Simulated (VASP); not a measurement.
A run of VASP 6.6.1 is set up as follows.

The input INCAR:

```
PREC = Accurate
ENCUT = 600
EDIFF = 1E-6
ISMEAR = 1
SIGMA = 0.1
LREAL = F
LASPH = T
NELM = 200
ALGO = Normal
ISIF = 2
LWAVE = F
LCHARG = T
ISPIN = 2
MAGMOM = 1.5 0
LORBIT = 11
LMAXMIX = 4
GGA = PS
LELF = T
LVHAR = T
NBANDS = 19
GGA_COMPAT = F
```

KPOINTS

```
Automatic mesh
0
Gamma
  8 8 8
```

The input POSCAR:

```
NiO
1.0
    0.0000000000      2.0525165601      2.0525165601
    2.0525165601      0.0000000000      2.0525165601
    2.0525165601      2.0525165601      0.0000000000
Ni O
1 1
Direct
    0.0000000000      0.0000000000      0.0000000000
    0.5000000000      0.5000000000      0.5000000000
```

Potentials or basis: VASP PAW PBE potentials, release 64 (Ni, O).

The run is started by

```console
$ cat potpaw_PBE.64/Ni/POTCAR potpaw_PBE.64/O/POTCAR > POTCAR
$ mpirun -np 1 vasp_std > vasp.out
```

Question: What does it give for the pressure?

Answer: 0.0 GPa.

Question: Predict the site moments.

Answer: Ni +0.85; O +0.13 μB.

Question: What does it give for the net moment?

Answer: 1.00 μB per cell.

Caveat: the PAW data sets were made with another functional, which shifts forces and pressure a little; a cell with one magnetic atom can't hold antiferromagnetic order, which such compounds often take; semilocal functionals often make such compounds metallic where correlation or magnetic order opens a gap, which also shifts bond lengths.

**Experimental background.**

“Local correlations, non-local screening, multiplets, and band formation in NiO”, 2012, arxiv:1210.6675 quotes, for a bulk crystal of NiO: band gap 4.3 eV.

A measured gap of NiO is 4.3 eV (quoted in “Local correlations, non-local screening, multiplets, and band formation in NiO”, 2012, arxiv:1210.6675); the calculated 0.00 eV misses it by -4.30 eV. So large a miss can be the level of theory's own, or it may mean another phase, state or a wrong row. The value is that of PBEsol on a finite k mesh, which can miss the band edges, without temperature or zero-point motion. Semilocal functionals fall short of measured gaps as a rule. The run's magnetic order (collinear spin, ferromagnetic start) needn't be the measured crystal's.

Cost: the PBEsol single point behind this (2 atoms in its input) took 42 s of wall time on one MPI rank of Intel Xeon 8481C. The host was shared, so the time is rough.
